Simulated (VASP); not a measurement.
Wanted: the native input for a VASP 6.6.1 run.

* Task: single point
* Functional: LDA
* Potentials or basis: VASP PAW LDA potentials, release 64 (Se, Na_pv)
* Cutoff: 400 eV
* k mesh: 2 × 2 × 2
* Occupations: fermi-dirac, width 0.1 eV
* Spin: no spin polarisation
* Dipole correction: no
* Further INCAR settings: ALGO = Normal; EDIFF = 1e-06; NBANDS = 94

The structure of Na15Se8 (a cell with a defect) lies in POSCAR:

```
Na15Se8
1.0
    0.0000000000      6.7621840000      6.7621840000
    6.7621840000      0.0000000000      6.7621840000
    6.7621840000      6.7621840000      0.0000000000
Se Na
8 15
Direct
   -0.0000081335     -0.0018593105      0.0015412180
   -0.0128879959      0.0032346059      0.5053969250
    0.0001623736      0.4993919124      0.0015786320
    0.0001242202      0.4993408934      0.5002151672
    0.5039976729      0.0032699495     -0.0115363616
    0.5040356784      0.0032380071      0.5053717852
    0.4987748041      0.4994223760      0.0015524570
    0.5040836659      0.4861609060      0.5054631019
    0.1368712386      0.1119408315      0.1382832085
    0.3752717317      0.3735688795      0.3765563759
    0.3750850317      0.3736596046      0.8758124594
    0.1247385460      0.6241023610      0.1262374700
    0.1368280573      1.1119380218      0.6140277313
    0.1368495001      0.6359941551      0.6141234104
    0.3750161191      0.8745684826      0.8757513845
    0.6130553383      0.1119268568      0.1380194624
    0.8743722442      0.3735878823      0.3766132362
    0.6249049863      0.1238977673      0.6261597584
    0.8747630943      0.3743398582      0.8761048206
    0.6125501022      0.6360358576      0.1382446115
    0.8743312072      0.8745417900      0.3765656924
    0.6129090099      0.6360507936      0.6140439982
    0.8743979756      0.8744061090      0.8757163366
```

One way to write it, as run:

INCAR

```
SYSTEM = Na15Se8
  PREC = Accurate
  ENCUT = 400
  EDIFF = 1E-6
  ISMEAR = -1
  SIGMA = 0.1
  LREAL = .False.
  LASPH = .True.
  NELM = 120
  ALGO = Normal
  ISIF = 2
  LWAVE = .False.
  LCHARG = .False.
  NBANDS = 94
  GGA_COMPAT = .False.
```

KPOINTS

```
Automatic mesh
0
Gamma
  2 2 2
  0 0 0
```

Potentials or basis: VASP PAW LDA potentials, release 64 (Se, Na_pv).

The run is started by

```sh
$ cat potpaw_LDA.64/Se/POTCAR potpaw_LDA.64/Na_pv/POTCAR > POTCAR
$ mpirun -np 1 vasp_std > vasp.out
```

Results of the run:

The pressure is -1.4 GPa and the largest force is 0.014 eV/Å. The band gap on the k mesh is zero (an odd number of electrons rules out a gap without spin polarisation).

Caveat: the k points lie up to 0.40 Å⁻¹ apart, too coarse for converged energies and pressures of a metal.

It took 13 min on 1 thread of Intel Xeon 8259CL (shared host), peak memory 0.54 GiB.
